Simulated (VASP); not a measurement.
# GeSe (Pnma) in VASP: notebook

Runs on GeSe. Level: PBEsol. Tasks: single point.

Program: VASP 6.6.1. These are calculated values, not measurements. Logs are shortened: lines on timing, memory, paths and dates and some standing lists are left out, and cuts for length are marked.

**1. The cell of the first run**

Symmetry: Pnma, No. 62, orthorhombic system. The conventional cell has a = 10.801 Å, b = 3.863 Å, c = 4.253 Å, α = 90.00°, β = 90.00°, γ = 90.00°. Ge (site symmetry m) has 6 Se at 2.56 to 3.32 Å and 2 Ge at 3.39 Å within 3.4 Å. Se (site symmetry m) has 6 Ge at 2.56 to 3.32 Å within 3.4 Å.

**2. Single point, PBEsol**

Contents of INCAR:

```
ALGO     = Normal         # electronic algorithm
EDIFF    = 1E-6           # SCF threshold, eV
ENCUT    = 500            # plane-wave cutoff, eV
GGA      = PS             # functional
GGA_COMPAT= False        
ISIF     = 2              # what is computed and relaxed
ISMEAR   = 0              # smearing method
LASPH    = True           # aspherical terms in the spheres
LCHARG   = False          # write CHGCAR
LREAL    = False          # projectors in reciprocal space
LWAVE    = False          # write WAVECAR
NBANDS   = 50             # bands
NELM     = 120            # most SCF steps
PREC     = Accurate       # precision mode
SIGMA    = 0.02           # smearing width, eV
```

Contents of KPOINTS:

```
k-points
0
Gamma
  2 6 6
```

Contents of POSCAR:

```
GeSe
1.0
   10.8007857290      0.0000000000      0.0000000000
    0.0000000000      3.8631294450      0.0000000000
    0.0000000000      0.0000000000      4.2530081840
Ge Se
4 4
Direct
    0.1220395888      0.7500000000      0.8953246143
    0.6220395888      0.7500000000      0.6046753857
    0.3779604112      0.2500000000      0.3953246143
    0.8779604112      0.2500000000      0.1046753857
    0.8561457732      0.7500000000      0.5058889050
    0.3561457732      0.7500000000      0.9941110950
    0.6438542268      0.2500000000      0.0058889050
    0.1438542268      0.2500000000      0.4941110950
```

Potentials or basis: VASP PAW PBE potentials, release 64 (Ge_d, Se).

On the command line:

```sh
$ cat potpaw_PBE.64/Ge_d/POTCAR potpaw_PBE.64/Se/POTCAR > POTCAR
$ mpirun -np 1 vasp_std > vasp.out
```

OUTCAR:

```text
EDIFF = 1E-6
   ENCUT = 500
   GGA = PS
   ISIF = 2
   ISMEAR = 0
   LASPH = True
   LREAL = False
   NELM = 120
   PREC = Accurate

 ion  position               nearest neighbor table
   1  0.122  0.750  0.895-   6 2.56   8 2.59   8 2.59
   2  0.622  0.750  0.605-   5 2.56   7 2.59   7 2.59
   3  0.378  0.250  0.395-   8 2.56   6 2.59   6 2.59
   4  0.878  0.250  0.105-   7 2.56   5 2.59   5 2.59
   5  0.856  0.750  0.506-   2 2.56   4 2.59   4 2.59
   6  0.356  0.750  0.994-   1 2.56   3 2.59   3 2.59
   7  0.644  0.250  0.006-   4 2.56   2 2.59   2 2.59
   8  0.144  0.250  0.494-   3 2.56   1 2.59   1 2.59

  LATTYP: Found a simple orthorhombic cell.
 ALAT       =     3.8631294450
 B/A-ratio  =     1.1009230326
 C/A-ratio  =     2.7958643071

  Lattice vectors:

 A1 = (   0.0000000000,   3.8631294450,   0.0000000000)
 A2 = (   0.0000000000,   0.0000000000,   4.2530081840)
 A3 = (  10.8007857290,   0.0000000000,   0.0000000000)

Analysis of symmetry for initial positions (statically):
=====================================================================
 Subroutine PRICEL returns:
 Original cell was already a primitive cell.

 Routine SETGRP: Setting up the symmetry group for a
 simple orthorhombic supercell.

 Subroutine GETGRP returns: Found  8 space group operations
 (whereof  2 operations were pure point group operations)
 out of a pool of  8 trial point group operations.

The static configuration has the point symmetry S_2 .
 The point group associated with its full space group is D_2h.

Analysis of symmetry for dynamics (positions and initial velocities):
=====================================================================
 Subroutine PRICEL returns:
 Original cell was already a primitive cell.

 Routine SETGRP: Setting up the symmetry group for a
 simple orthorhombic supercell.

 Subroutine GETGRP returns: Found  8 space group operations
 (whereof  2 operations were pure point group operations)
 out of a pool of  8 trial point group operations.

The dynamic configuration has the point symmetry S_2 .
 The point group associated with its full space group is D_2h.

 Subroutine INISYM returns: Found  8 space group operations
 (whereof  2 operations are pure point group operations),
 and found     1 'primitive' translations

----------------------------------------------------------------------------------------

                                     Primitive cell

  volume of cell :     177.4561

  direct lattice vectors                    reciprocal lattice vectors
    10.800785729  0.000000000  0.000000000     0.092585857  0.000000000  0.000000000
     0.000000000  3.863129445  0.000000000     0.000000000  0.258857492  0.000000000
     0.000000000  0.000000000  4.253008184     0.000000000  0.000000000  0.235127692

  length of vectors
    10.800785729  3.863129445  4.253008184     0.092585857  0.258857492  0.235127692

  position of ions in fractional coordinates (direct lattice)
     0.122039589  0.750000000  0.895324614
     0.622039589  0.750000000  0.604675386
     0.377960411  0.250000000  0.395324614
     0.877960411  0.250000000  0.104675386
     0.856145773  0.750000000  0.505888905
     0.356145773  0.750000000  0.994111095
     0.643854227  0.250000000  0.005888905
     0.143854227  0.250000000  0.494111095

  ion indices of the primitive-cell ions
   primitive index   ion index
                 1           1
                 2           2
                 3           3
                 4           4
                 5           5
                 6           6
                 7           7
                 8           8

----------------------------------------------------------------------------------------

 KPOINTS: k-points

Automatic generation of k-mesh.
 Grid dimensions read from file:
 generate k-points for:    2    6    6

 Generating k-lattice:

  Cartesian coordinates                     Fractional coordinates (reciprocal lattice)
     0.046292928  0.000000000  0.000000000     0.500000000  0.000000000  0.000000000
     0.000000000  0.043142915  0.000000000     0.000000000  0.166666667  0.000000000
     0.000000000  0.000000000  0.039187949     0.000000000  0.000000000  0.166666667

  Length of vectors
     0.046292928  0.043142915  0.039187949

  Shift w.r.t. Gamma in fractional coordinates (k-lattice)
     0.000000000  0.000000000  0.000000000

 Subroutine IBZKPT returns following result:
 ===========================================

 Found     32 irreducible k-points:

 Following reciprocal coordinates:
            Coordinates               Weight
  0.000000  0.000000  0.000000      1.000000
  0.500000  0.000000  0.000000      1.000000
  0.000000  0.166667  0.000000      2.000000
  0.500000  0.166667  0.000000      2.000000
  0.000000  0.333333  0.000000      2.000000
  0.500000  0.333333  0.000000      2.000000
[... 16 lines left out ...]
  0.000000  0.500000  0.333333      2.000000
  0.500000  0.500000  0.333333      2.000000
 [... further k-points ...]
   k-points           NKPTS =     32   k-points in BZ     NKDIM =     32   number of bands    NBANDS=     50
   number of dos      NEDOS =    301   number of ions     NIONS =      8
   total plane-waves  NPLWV =  71680
   dimension x,y,z NGX =    80 NGY =   28 NGZ =   32
   dimension x,y,z NGXF=   160 NGYF=   56 NGZF=   64
   ions per type =               4   4
   NGX,Y,Z   is equivalent  to a cutoff of  12.31, 12.05, 12.51 a.u.
   NGXF,Y,Z  is equivalent  to a cutoff of  24.63, 24.10, 25.02 a.u.
 SYSTEM =  unknown system
   PREC   = accura    normal or accurate (medium, high low for compatibility)
   ISTART =      0    job   : 0-new  1-cont  2-samecut
   ICHARG =      2    charge: 1-file 2-atom 10-const
   ISPIN  =      1    spin polarized calculation?
   LNONCOLLINEAR =      F non collinear calculations
   LSORBIT =      F    spin-orbit coupling
   LASPH  =      T    aspherical Exc in radial PAW
   ENCUT  =  500.0 eV  36.75 Ry    6.06 a.u.  19.69  7.04  7.75*2*pi/ulx,y,z
   NELM   =    120;   NELMIN=  2; NELMDL= -5     # of ELM steps
   EDIFF  = 0.1E-05   stopping-criterion for ELM
   LREAL  =      F    real-space projection
   EDIFFG = 0.1E-04   stopping-criterion for IOM
   NSW    =      0    number of steps for IOM
   IBRION =     -1    ionic relax: 0-MD 1-quasi-New 2-CG
   NFREE  =      0    steps in history (QN), initial steepest desc. (CG)
   ISIF   =      2    stress and relaxation
   ISYM   =      2    0-nonsym 1-usesym 2-fastsym
   POTIM  = 0.5000    time-step for ionic-motion
   TEBEG  =    0.0;   TEEND  =   0.0 temperature during run
   PSTRESS=    0.0 pullay stress
   NELECT =      80.0000    total number of electrons
   NUPDOWN=      -1.0000    fix difference up-down
   EMIN   =  10.00;   EMAX   =-10.00  energy-range for DOS
   EFERMI =   0.00;   METHOD = LEGACY
   ISMEAR =     0;   SIGMA  =   0.02  broadening in eV -4-tet -1-fermi 0-gaus
   EFERMI_NEDOS =   21; number of points for ismear=-14 and -15
   IALGO  =     38    algorithm
   IMIX   =      4    mixing-type and parameters
     AMIX     =   0.40;   BMIX     =  1.00
     AMIX_MAG =   1.60;   BMIX_MAG =  1.00
  volume/ion in A,a.u.               =      22.18       149.69
  Fermi-wavevector in a.u.,A,eV,Ry     =   1.255282  2.372139 21.439139  1.575732
  Thomas-Fermi vector in A             =   2.389046
   LORBIT       =      0    0 simple, 1 ext, 2 COOP (PROOUT), +10 PAW based schemes
   GGA     = PS    functional components
   LHFCALC =     F    Hartree Fock is set to
   AEXX    =    0.0000 exact exchange contribution
   IVDW    =     0    specifies the selected vdW correction
   LEPSILON=     F    determine dielectric tensor
   LRPA    =     F    only Hartree local field effects (RPA)
 non-spin polarized calculation
 Gauss-broadening in eV      SIGMA  =   0.02
  energy-cutoff  :      500.00
  volume of cell :      177.46
 maximum number of plane-waves:      4560
 NGX is ok and might be reduce to    80

 number of electron      80.0000084 magnetization

 Free energy of the ion-electron system (eV)
  ---------------------------------------------------
  ext. energy  EPLUGINS =         0.00000000
  ---------------------------------------------------
  free energy    TOTEN  =       -36.95408133 eV

  energy without entropy =      -36.95408133  energy(sigma->0) =      -36.95408133

 E-fermi :   4.8757     XC(G=0): -10.2890

 val. band max:        4.6993480233   @ k =   0.0000   0.0000   0.3333
 cond. band min:       5.0765079744   @ k =   0.0000   0.0000   0.0000
 fundamental gap:      0.3771599511
 Fermi energy:         4.8756966652

 k-point     1 :       0.0000    0.0000    0.0000
  band No.  band energies     occupation
      1     -19.9284      2.00000
      2     -19.9251      2.00000
      3     -19.9241      2.00000
      4     -19.9228      2.00000
      5     -19.9225      2.00000
      6     -19.9224      2.00000
[... 42 lines left out ...]
     49       9.6167      0.00000
     50       9.7999      0.00000

 k-point     2 :       0.5000    0.0000    0.0000
  band No.  band energies     occupation
      1     -19.9271      2.00000
      2     -19.9271      2.00000
      3     -19.9236      2.00000
      4     -19.9236      2.00000
      5     -19.9216      2.00000
      6     -19.9216      2.00000
[... 42 lines left out ...]
     49       9.8268      0.00000
     50       9.8274      0.00000

 k-point     3 :       0.0000    0.1667    0.0000
  band No.  band energies     occupation
      1     -19.9265      2.00000
      2     -19.9255      2.00000
      3     -19.9251      2.00000
      4     -19.9237      2.00000
      5     -19.9219      2.00000
      6     -19.9215      2.00000
[... 42 lines left out ...]
     49       8.7577      0.00000
     50       9.3441      0.00000

 k-point     4 :       0.5000    0.1667    0.0000
  band No.  band energies     occupation
      1     -19.9261      2.00000
      2     -19.9261      2.00000
      3     -19.9243      2.00000
      4     -19.9243      2.00000
      5     -19.9221      2.00000
      6     -19.9221      2.00000
[... 999 lines left out ...]
 k-point    23 :       0.0000    0.5000    0.3333
  band No.  band energies     occupation
      1     -19.9303      2.00000
      2     -19.9303      2.00000
      3     -19.9293      2.00000
      4     -19.9293      2.00000
      5     -19.9171      2.00000
      6     -19.9171      2.00000
[... 42 lines left out ...]
     49       9.5532      0.00000
     50       9.5532      0.00000

 k-point    24 :       0.5000    0.5000    0.3333
  band No.  band energies     occupation
      1     -19.9298      2.00000
      2     -19.9298      2.00000
      3     -19.9298      2.00000
      4     -19.9298      2.00000
      5     -19.9166      2.00000
      6     -19.9166      2.00000
[... 42 lines left out ...]
     49      10.5519      0.00000
     50      10.5519      0.00000

 [... further k-points ...]

------------------------ aborting loop because EDIFF is reached ----------------------------------------

  FORCE on cell =-STRESS in cart. coord.  units (eV):
  Direction    XX          YY          ZZ          XY          YZ          ZX
  --------------------------------------------------------------------------------------
  -------------------------------------------------------------------------------------
  Total        0.0733305      0.0484328      0.0161215      0.0000000     -0.0000000      0.0000000
  in kB        0.6620711      0.4372800      0.1455539      0.0000000     -0.0000000      0.0000000
  external PRESSURE =       0.4149684 kB  Pullay stress =       0.0000000 kB

 VOLUME and BASIS-vectors are now :
 -----------------------------------------------------------------------------
  energy-cutoff  :      500.00
  volume of cell :      177.46
      direct lattice vectors                 reciprocal lattice vectors
    10.800785729  0.000000000  0.000000000     0.092585857  0.000000000  0.000000000
     0.000000000  3.863129445  0.000000000     0.000000000  0.258857492  0.000000000
     0.000000000  0.000000000  4.253008184     0.000000000  0.000000000  0.235127692

 POSITION                                       TOTAL-FORCE (eV/Angst)
 -----------------------------------------------------------------------------------
      1.31812      2.89735      3.80782        -0.013705      0.000000      0.009986
      6.71852      2.89735      2.57169        -0.013705     -0.000000     -0.009986
      4.08227      0.96578      1.68132         0.013705     -0.000000      0.009986
      9.48266      0.96578      0.44519         0.013705     -0.000000     -0.009986
      9.24705      2.89735      2.15155         0.010326      0.000000      0.007503
      3.84665      2.89735      4.22796         0.010326      0.000000     -0.007503
      6.95413      0.96578      0.02505        -0.010326      0.000000      0.007503
      1.55374      0.96578      2.10146        -0.010326      0.000000     -0.007503
 -----------------------------------------------------------------------------------
    total drift:                                0.000000      0.000000     -0.000000

  FREE ENERGIE OF THE ION-ELECTRON SYSTEM (eV)
  ---------------------------------------------------
  free  energy   TOTEN  =       -36.9540813277 eV

  energy  without entropy=      -36.9540813277  energy(sigma->0) =      -36.95408133
```

It took 5 min on 1 thread of Oxide Virtual Turin-like, shared host; peak memory 0.33 GiB.

Results:

```yaml
Free_energy: -36.9541 eV
Pressure: 0.0 GPa
Largest_force: 0.017 eV/Å
Band_gap_on_the_k_mesh: 0.38 eV (least direct gap 0.76 eV)
```

Forces in eV/Å, atoms in the order of the input:
```
Ge  -0.014  0.000  0.010
Ge  -0.014  0.000 -0.010
Ge   0.014  0.000  0.010
Ge   0.014  0.000 -0.010
Se   0.010  0.000  0.008
Se   0.010  0.000 -0.008
Se  -0.010  0.000  0.008
Se  -0.010  0.000 -0.008
```

Caveat: the PAW data sets were made with another functional, which shifts forces and pressure a little. A k mesh can miss the band edges.

**3. Single point, PBEsol**

This run uses another cell than the first one, of 22.57 Å³/atom.

Contents of INCAR:

```
  ALGO = Normal
  EDIFF = 1E-6
  ENCUT = 500
  GGA = PS
  GGA_COMPAT = False
  ISIF = 2
  ISMEAR = 0
  LASPH = True
  LCHARG = True
  LELF = True
  LREAL = False
  LVHAR = True
  LWAVE = False
  NBANDS = 50
  NELM = 120
  PREC = Accurate
  SIGMA = 0.02
```

KPOINTS is that of step 2.

Contents of POSCAR:

```
GeSe
1.0
   10.7900000000      0.0000000000      0.0000000000
    0.0000000000      3.8200000000      0.0000000000
    0.0000000000      0.0000000000      4.3800000000
Ge Se
4 4
Direct
    0.1210000000      0.7500000000      0.8940000000
    0.6210000000      0.7500000000      0.6060000000
    0.3790000000      0.2500000000      0.3940000000
    0.8790000000      0.2500000000      0.1060000000
    0.8520000000      0.7500000000      0.4970000000
    0.3520000000      0.7500000000      0.0030000000
    0.6480000000      0.2500000000      0.9970000000
    0.1480000000      0.2500000000      0.5030000000
```

Potentials or basis: VASP PAW PBE potentials, release 64 (Ge_d, Se).

On the command line:

```sh
$ cat potpaw_PBE.64/Ge_d/POTCAR potpaw_PBE.64/Se/POTCAR > POTCAR
$ mpirun -np 1 vasp_std > vasp.out
```

It took 6 min on 1 thread of Oxide Virtual Turin-like, shared host; peak memory 0.33 GiB.

Results (log left out):

* Free energy: -36.9296 eV
* Pressure: 0.0 GPa
* Largest force: 0.195 eV/Å
* Band gap on the k mesh: 0.57 eV (least direct gap 0.67 eV)

Forces on the atoms (eV/Å):
```
Ge  -0.122  0.000 -0.020
Ge  -0.122  0.000  0.020
Ge   0.122  0.000 -0.020
Ge   0.122  0.000  0.020
Se   0.194  0.000 -0.022
Se   0.194  0.000  0.022
Se  -0.194  0.000 -0.022
Se  -0.194  0.000  0.022
```

Stress tensor (GPa, compression positive):
```
 0.74  0.00  0.00
 0.00  0.03  0.00
 0.00  0.00 -0.68
```

Levels at points of the mesh, in eV from the valence-band top:
```
           k point  band 36  band 37  band 38  band 39  band 40  band 41  band 42  band 43  band 44  band 45
(0.00, 0.00, 0.00)    -1.89    -1.34    -1.12    -0.84    -0.10     0.57     2.56     2.64     2.69     3.00
(0.50, 0.00, 0.00)    -2.17    -1.66    -1.66    -0.41    -0.41     2.26     2.26     2.46     2.46     3.51
(0.00, 0.50, 0.00)    -2.05    -1.50    -1.50    -1.24    -1.24     1.06     1.06     1.15     1.15     1.68
(0.50, 0.50, 0.00)    -2.36    -1.63    -1.63    -1.63    -1.63     1.42     1.42     1.42     1.42     1.98
(0.00, 0.00, 0.50)    -1.41    -1.05    -1.05    -0.42    -0.42     1.28     1.28     2.05     2.05     2.06
(0.50, 0.00, 0.50)    -1.92    -0.68    -0.68    -0.51    -0.51     1.33     1.33     2.00     2.00     2.13
(0.00, 0.50, 0.50)    -3.51    -2.30    -2.30    -1.58    -1.58     2.91     2.91     3.23     3.23     4.84
(0.50, 0.50, 0.50)    -4.15    -1.51    -1.51    -1.51    -1.51     2.48     2.48     2.48     2.48     4.87
```

Caveat: the PAW data sets were made with another functional, which shifts forces and pressure a little. A k mesh can miss the band edges.
